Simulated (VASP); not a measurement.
A run of VASP 6.6.1 is set up as follows.

INCAR

```
SYSTEM = PC5
  PREC = Accurate
  ENCUT = 600
  EDIFF = 1E-6
  ISMEAR = 0
  SIGMA = 0.2
  LREAL = .False.
  LASPH = .True.
  NELM = 120
  ALGO = Normal
  ISIF = 2
  LWAVE = .False.
  LCHARG = .False.
  GGA = PE
  NBANDS = 22
  GGA_COMPAT = .False.
```

Contents of KPOINTS:

```
regular mesh
0
Gamma
  4 4 4
  0 0 0
```

POSCAR

```
PC5
1.0
    4.6771206907     -0.0000000027      0.0000000000
   -2.3385603430      4.0505053361      0.0000000000
    0.0000000000      0.0000000000      2.3823701689
P C
1 5
Direct
    0.0000000000      0.0000000000      0.0000000000
    0.3333333333      0.6666666667      0.0000000000
    0.6666666667      0.3333333333      0.0000000000
    0.5000000000      0.0000000000      0.5000000000
    0.5000000000      0.5000000000      0.5000000000
    0.0000000000      0.5000000000      0.5000000000
```

Potentials or basis: VASP PAW PBE potentials, release 64 (P, C).

Run with:

```console
$ cat potpaw_PBE.64/P/POTCAR potpaw_PBE.64/C/POTCAR > POTCAR
$ mpirun -np 1 vasp_std > vasp.out
```

(1) Estimate the pressure.

(2) Predict the band gap on the k mesh.

Results:

(1) -0.4 GPa.

(2) zero (an odd number of electrons rules out a gap without spin polarisation).

Caveat: the k points lie up to 0.66 Å⁻¹ apart, too coarse for converged energies and pressures of a metal; an odd number of electrons without spin polarisation forces a metal; a magnetic or distorted state may lie lower.

Run time: the PBE single point behind this (6 atoms in its input) took 12 s (wall time) on one MPI rank of Intel Xeon 8481C. The host was shared with other jobs, which can slow a run.
